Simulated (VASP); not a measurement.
# ZnSnN2: relaxation of cell and atoms with PBE

Crystal: ZnSnN2.

```xyz
4
Lattice="2.9884 0.0000 0.0000 0.0000 2.9884 0.0000 0.0000 0.0000 5.8743" Properties=species:S:1:pos:R:3 pbc="T T T"
Zn    0.0000    0.0000    0.0000
Sn    0.0000    0.0000    2.9371
N     1.4942    1.4942    1.4690
N     1.4942    1.4942    4.4053
```

The cell was generated, and may not be a known phase.

* Program: VASP 6.6.1
* Task: relaxation of cell and atoms
* Functional: PBE
* Potentials or basis: VASP PAW PBE potentials, release 64 (Zn, Sn_d, N)
* Cutoff: 600 eV
* k mesh: 5 × 5 × 3
* Occupations: gaussian, width 0.15 eV
* Spin: no spin polarisation
* Dipole correction: no
* Further INCAR settings: ALGO = Normal; EDIFF = 1e-07; IBRION = 2; EDIFFG = -0.08; NSW = 36; ISIF = 3

- Relaxed volume: 12.00 Å³/atom
- Relaxed cell: a = 2.936 Å, b = 2.936 Å, c = 5.568 Å, α = 90.00°, β = 90.00°, γ = 90.00°
- Space group after relaxing (to 0.1 Å): P4/mmm (No. 123)
- Energy gained by relaxing: 43.1 meV/atom
- Ionic steps: 5
- Pressure after relaxing: 0.2 GPa
- Largest force after relaxing: 0.077 eV/Å
- Band gap on the k mesh: zero (bands 18 and 19 overlap by 0.49 eV)

Forces on the atoms (eV/Å):
```
Zn   0.000  0.000  0.000
Sn   0.000  0.000  0.000
N    0.000  0.000  0.077
N    0.000  0.000 -0.077
```

Stress tensor (GPa, compression positive):
```
0.06 0.00 0.00
0.00 0.06 0.00
0.00 0.00 0.49
```

Step by step:
| step | energy change (eV) | largest force (eV/Å) | pressure (GPa) | volume (Å³) |
| --- | --- | --- | --- | --- |
| 1 | 0.0000 | 0.3987 | -9.17 | 52.46 |
| 2 | -0.1581 | 0.0888 | 3.24 | 46.96 |
| 3 | -0.1654 | 0.1317 | 0.79 | 47.81 |
| 4 | -0.1723 | 0.0803 | 0.24 | 47.97 |
| 5 | -0.1724 | 0.0770 | 0.20 | 47.99 |

Final structure:
```
Zn Sn N
1.0
     2.93569    0.00000    0.00000
     0.00000    2.93569    0.00000
     0.00000    0.00000    5.56810
Zn Sn N
1 1 2
Direct
  0.00000 0.00000 0.00000
  0.00000 0.00000 0.50000
  0.50000 0.50000 0.25414
  0.50000 0.50000 0.74586
```

Levels at points of the mesh, in eV from the Fermi level:
```tsv
k point	band 14	band 15	band 16	band 17	band 18	band 19	band 20	band 21	band 22
(0.00, 0.00, 0.00)	-2.41	-1.59	-1.59	-0.66	-0.03	-0.03	2.26	4.56	9.05
```

It took 2.2 min on 1 thread of Intel Xeon 8481C, with other jobs on the host, peak memory 0.18 GiB.

Caveat: the k points lie up to 0.43 Å⁻¹ apart in the final cell; semilocal functionals underestimate gaps, and a narrow one can read as zero; spin-orbit coupling is left out, which moves the levels of the heavy elements; the relaxation stopped at a loose force limit of 0.08 eV/Å, so its end isn't a converged minimum.
